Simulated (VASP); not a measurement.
System: WSO, a slab with vacuum.

```
W O S
1.0
     3.02199    0.00000    0.00000
    -1.51099    2.61712    0.00000
     0.00000    0.00000   30.21242
W O S
1 1 1
Direct
  0.33333 0.66667 0.30307
  0.66667 0.33333 0.34096
  0.66667 0.33333 0.24965
```

This cell differs from its parent crystal: strain +1.0%.

Base run:

```yaml
Program: VASP 6.6.1
Functional: PBE
Potentials_or_basis: VASP PAW PBE potentials, release 64 (W_sv, O, S)
Cutoff: 520 eV
k_mesh: 12 × 12 × 1
Occupations: fermi-dirac, width 0.02 eV
Spin: no spin polarisation
```

Its results: band gap on the k mesh 1.32 eV (least direct gap 2.23 eV); largest force 0.499 eV/Å.

Q: The run is repeated on the same cell with these changes: functional from PBE to r2SCAN; occupations from fermi-dirac, width 0.02 eV to gaussian, width 0.01 eV. What comes out?

A: Band gap on the k mesh 1.43 eV (least direct gap 2.43 eV); largest force 0.192 eV/Å.

Caveats: spin-orbit coupling is left out, which moves the levels of the heavy elements; the PAW data sets were made with another functional, which shifts forces and pressure a little (at least some runs).

A k mesh can miss the band edges.

Wall times with 3 atoms in the input: PBE single point, 2.7 min; r2SCAN single point, 10 min. They ran on one MPI rank of Intel Xeon Platinum 8259CL (Skylake/Cascade Lake). Launch command: `mpirun -np 1 vasp_std > vasp.out`. This isn't a like-for-like benchmark. The hosts were shared, so the times are rough.
